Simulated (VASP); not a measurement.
A run of VASP 6.6.1:

Contents of INCAR:

```
SYSTEM = LaTe
PREC = Accurate
ENCUT = 500
EDIFF = 1E-6
ISMEAR = 1
SIGMA = 0.05
LREAL = .FALSE.
LASPH = .TRUE.
NELM = 200
ALGO = Normal
ISIF = 2
LWAVE = .FALSE.
LCHARG = .FALSE.
GGA = PS
NBANDS = 16
GGA_COMPAT = .FALSE.
LMAXMIX = 6
```

File KPOINTS:

```
Automatic mesh
0
G
  9 9 9
  0 0 0
```

The input POSCAR:

```
LaTe
1.0
    3.9360900000      0.0000000000      0.0000000000
    0.0000000000      3.9360900000      0.0000000000
    0.0000000000      0.0000000000      3.9360900000
La Te
1 1
Direct
    0.0000000000      0.0000000000      0.0000000000
    0.5000000000      0.5000000000      0.5000000000
```

Potentials or basis: VASP PAW PBE potentials, release 64 (La, Te).

The run is started by

```bash
$ cat potpaw_PBE.64/La/POTCAR potpaw_PBE.64/Te/POTCAR > POTCAR
$ mpirun -np 1 vasp_std > vasp.out
```

Hardware: 1 thread of Intel Xeon 8481C, with other jobs on the host.

Problem. Estimate the wall time of this run.

Solution. Wall time 35 s on 1 thread of Intel Xeon 8481C, with other jobs on the host, peak memory 0.2 GiB. Counts: scf iterations 13, k points 35.
